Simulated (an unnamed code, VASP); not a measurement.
# CaPtCl6 in VASP and in the unnamed code

The input POSCAR:

```
CaPtCl6
1.0
    3.1871565445      1.8401056889      5.8276911771
   -3.1871565445      1.8401056889      5.8276911771
    0.0000000000     -3.6802113779      5.8276911771
Ca Pt Cl
1 1 6
Direct
    0.5000000000      0.5000000000      0.5000000000
    0.0000000000      0.0000000000      0.0000000000
    0.0549276585      0.3895682679      0.7874435221
    0.9450723415      0.6104317321      0.2125564779
    0.3895682679      0.7874435221      0.0549276585
    0.6104317321      0.2125564779      0.9450723415
    0.2125564779      0.9450723415      0.6104317321
    0.7874435221      0.0549276585      0.3895682679
```

The input INCAR.step1:

```
PREC = Accurate
ENCUT = 550
ISMEAR = 0
SIGMA = 0.02
LREAL = False
LASPH = True
NELM = 120
NBANDS = 41
GGA = PE
ALGO = Normal
EDIFF = 1E-5
LWAVE = True
LCHARG = False
GGA_COMPAT = False
```

File INCAR.step2:

```
PREC = Accurate
ENCUT = 550
EDIFF = 1E-6
ISMEAR = 0
SIGMA = 0.02
LREAL = False
LASPH = True
NELM = 120
ALGO = Normal
ISIF = 2
LWAVE = False
LCHARG = False
METAGGA = R2SCAN
LMIXTAU = True
NBANDS = 41
ISTART = 1
GGA_COMPAT = False
```

KPOINTS

```
regular mesh
0
Gamma
  6 6 6
```

Input for the unnamed code:

```yaml
crystal:
  lattice:
    - [3.1871565445, 1.8401056889, 5.8276911771]
    - [-3.1871565445, 1.8401056889, 5.8276911771]
    - [0.0, -3.6802113779, 5.8276911771]
  atoms:
    - { symbol: Ca, position: [0.5, 0.5, 0.5] }
    - { symbol: Pt, position: [0.0, 0.0, 0.0] }
    - { symbol: Cl, position: [0.0549276585, 0.3895682679, 0.7874435221] }
    - { symbol: Cl, position: [0.9450723415, 0.6104317321, 0.2125564779] }
    - { symbol: Cl, position: [0.3895682679, 0.7874435221, 0.0549276585] }
    - { symbol: Cl, position: [0.6104317321, 0.2125564779, 0.9450723415] }
    - { symbol: Cl, position: [0.2125564779, 0.9450723415, 0.6104317321] }
    - { symbol: Cl, position: [0.7874435221, 0.0549276585, 0.3895682679] }
basis:
  ecutwfc: 500
kpoints:
  mp_grid: { grid: [6, 6, 6] }
  band_path:
    path:
      - [[0.0, 0.0, 0.0], [-0.5, -0.5, -0.5], [-0.5, -0.23313292, -0.76686708]]
      - [[-0.23313292, 0.23313292, -0.5], [0.0, 0.0, -0.5], [0.0, 0.0, 0.0], [0.0, 0.36656646, -0.36656646]]
      - [[-0.36656646, 0.0, -0.63343354], [-0.5, 0.0, -0.5], [0.0, 0.0, 0.0]]
    npoints: 14
hamiltonian:
  xc: r2scan
scf:
  occupations: { method: gaussian, width: 0.02 }
  n_extra_bands: 20
output:
  forces: true
  stress: true
  eigenvalues: true
  populations: true
  dos: { projected: true, de: 0.02, nscf_kmesh: { grid: [9, 9, 9] } }
  bader: true
  write_density: true
  write_potential: true
  elf: true
  volumetric_format: npy
```

Alike in both runs: task single point; functional r2SCAN; k mesh 6 × 6 × 6; occupations gaussian, width 0.02 eV; no spin polarisation.

|  | VASP | unnamed code |
| --- | --- | --- |
| version | VASP 6.6.1 | unnamed code |
| potentials or method | VASP PAW PBE potentials, release 64 (Ca_sv, Pt, Cl) | scalar-relativistic, plane waves, PAW |
| plane-wave cutoff (eV) | 550 | 500 |
| valence electrons in the cell | 62 | 70 |

```csv
,VASP,unnamed code,unnamed code less VASP
gap on the k mesh at the Fermi level (eV),1.95,1.96,+0.011
least direct gap on the mesh (eV),1.99,2.00,+0.011
pressure (GPa),-1.5,-1.4,+0.01
"traceless stress, the component that is largest in VASP (GPa)",0.04,0.05,+0.007
rms of the force components (eV/Å),0.075,0.069,-0.0062
```

VASP's potentials were made for PBE, not for r2SCAN. Atom by atom the forces differ by 0.009 eV/Å (rms over components). VASP's potentials hold 62 valence electrons a cell and the unnamed code's 70, so a difference there can come from the potentials and not from the codes.

Neither program's run includes spin-orbit coupling.

How long it took:

|  | VASP | unnamed code |
| --- | --- | --- |
| wall time | not given | 284 s |
| run on | 1 core | 1 thread |
| processor | Intel Xeon 6975P-C (Granite Rapids) | Intel Xeon Platinum 8259CL (Skylake/Cascade Lake) |
| launch command | `mpirun -np 1 vasp_std > vasp.out` | `dft run input.yaml --threads 1 --pin off --max-ram 2048MiB --backend cpu --events-out ev --progress --plain --runs-dir out` |

Each time is that of a single run on a shared host, so it is rough. A time includes anything else that the run computed. The unnamed code was a development build. These times show the scale of the cost.
